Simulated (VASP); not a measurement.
The system is AlFe.

```xyz
4
Lattice="2.9100 0.0000 0.0000 0.0000 2.9100 0.0000 0.0000 0.0000 5.8200" Properties=species:S:1:pos:R:3 pbc="T T T"
Al    0.0000    0.0000    0.0000
Al    0.0000    0.0000    2.9100
Fe    1.4550    1.4550    1.4550
Fe    1.4550    1.4550    4.3650
```

Base run:

- Program: VASP 6.6.1
- Functional: PBE
- Potentials or basis: VASP PAW PBE potentials, release 64 (Al, Fe)
- Cutoff: 520 eV
- k mesh: 10 × 10 × 5
- Occupations: fermi-dirac, width 0.1 eV
- Spin: no spin polarisation

Its results: band gap on the k mesh zero (bands 11 and 12 overlap by 1.30 eV); pressure -6.6 GPa.

Q: The run is repeated on the same cell with these changes: spin from no spin polarisation to collinear spin, antiferromagnetic start; further incar settings from ALGO = Normal; EDIFF = 1e-06; NBANDS = 19 to ALGO = Normal; EDIFF = 1e-06; NBANDS = 23. What comes out?

A: Band gap on the k mesh zero (filled and empty bands overlap); pressure -5.6 GPa; net moment 0.00 μB per cell; site moments Al +0.00; Fe +0.73, -0.73 μB.

Caveats: the cell stands under tension; the antiferromagnetic order is the one typed at the start, and another may lie lower (at least some runs).

Of two timed runs behind this (PBE single point; inputs of 4 atoms), the shorter took 36 s of wall time and the longer 1.8 min, on one MPI rank of Intel Xeon 8481C. Launch command: `mpirun -np 1 vasp_std > vasp.out`. The hosts were shared with other jobs, which can slow a run.
